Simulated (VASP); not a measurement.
Wanted: the native input for a VASP 6.6.1 run.

```
Task                   : relaxation of cell and atoms
Functional             : PBE
Potentials or basis    : VASP PAW PBE potentials, release 64 (Ga_d, P)
Cutoff                 : 600 eV
k mesh                 : 6 × 6 × 6
Occupations            : gaussian, width 0.1 eV
Spin                   : no spin polarisation
Dipole correction      : no
Further INCAR settings : ALGO = Normal; EDIFF = 1e-06; IBRION = 2; EDIFFG = -0.05; NSW = 80; ISIF = 3
```

The structure of GaP lies in POSCAR:

```
GaP
1.0
    4.2517400465      0.0000000000      0.0000000000
    0.0000000000      4.2517400465      0.0000000000
    0.0000000000      0.0000000000      4.2858512886
Ga P
2 2
Direct
    0.5000000000      0.5000000000      0.0000000000
    0.0000000000      0.0000000000      0.0000000000
    0.5000000000      0.0000000000      0.3939099198
    0.0000000000      0.5000000000      0.6060900802
```

These files were run (other wordings do the same):

INCAR

```
SYSTEM = GaP
ALGO = Normal
EDIFF = 1E-6
EDIFFG = -0.05
ENCUT = 600
GGA = PE
IBRION = 2
ISIF = 3
ISMEAR = 0
LASPH = .True.
LCHARG = .False.
LREAL = .False.
LWAVE = .False.
NELM = 100
NSW = 80
PREC = Accurate
SIGMA = 0.1
```

KPOINTS

```
k-points
0
Gamma
  6 6 6
  0 0 0
```

Potentials or basis: VASP PAW PBE potentials, release 64 (Ga_d, P).

The run is started by

```sh
$ cat potpaw_PBE.64/Ga_d/POTCAR potpaw_PBE.64/P/POTCAR > POTCAR
$ mpirun -np 1 vasp_std > vasp.out
```

It gave:

* Relaxed volume: 19.54 Å³/atom
* Relaxed cell: a = 4.104 Å, b = 4.104 Å, c = 4.640 Å, α = 90.00°, β = 90.00°, γ = 90.00°
* Space group after relaxing (to 0.1 Å): P4/nmm (No. 129)
* Energy gained by relaxing: 183.2 meV/atom
* Ionic steps: 18
* Pressure after relaxing: 0.2 GPa
* Largest force after relaxing: 0.003 eV/Å
* Band gap on the k mesh: zero (bands 18 and 19 overlap by 1.45 eV)

Run time: 15 min on 1 thread of Intel(R) Xeon(R) Platinum 8259CL CPU @ 2.50GHz (Skylake/Cascade Lake), with other jobs on the host, peak memory 0.26 GiB.
